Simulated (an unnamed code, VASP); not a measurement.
## Two plane-wave programs on Nb2H3

```xyz
10
Lattice="5.8750 0.0000 0.0000 0.0000 5.8750 0.0000 0.0000 0.0000 3.1589" Properties=species:S:1:pos:R:3 pbc="T T T"
Nb    1.3318    1.3318    0.0000
Nb    4.5433    4.5433    0.0000
Nb    4.5433    1.3318    0.0000
Nb    1.3318    4.5433    0.0000
H     1.9690    1.9690    1.5794
H     3.9060    3.9060    1.5794
H     3.9060    1.9690    1.5794
H     1.9690    3.9060    1.5794
H     0.0000    2.9375    0.0000
H     2.9375    0.0000    0.0000
```

Alike in both runs: functional PBE; k mesh 6 × 6 × 12; occupations gaussian, width 0.1 eV; no spin polarisation.

The unnamed code relaxed the structure, and its values are those at the end. VASP's run is a single point on that final structure, the one shown.

```csv
,VASP,unnamed code
version,VASP 6.6.1,unnamed code
potentials or method,"VASP PAW PBE potentials, release 64 (Nb_sv, H)","scalar-relativistic, plane waves, PAW"
plane-wave cutoff (eV),520,420
valence electrons in the cell,58,58
```

|  | VASP | unnamed code | unnamed code less VASP |
| --- | --- | --- | --- |
| gap on the k mesh at the Fermi level (eV) | none | none | - |
| pressure (GPa) | -0.3 | 0.0 | +0.30 |

A gap of «none» marks a metal or a gap that the smearing closes. The functional is the same, so the differences come from potentials, cutoffs and numerics.

How long it took:

- unnamed code: 66 s of wall time on 1 thread of an Arm Neoverse V1, started by `dft run input.yaml --threads 1 --pin off --max-ram 2560MiB --backend cpu --events-out ev --progress --plain --runs-dir out`.

Each run was timed once on a host shared with other jobs, which can slow it. The unnamed code's time covers its whole relaxation, of 4 steps. The unnamed code was a development build.
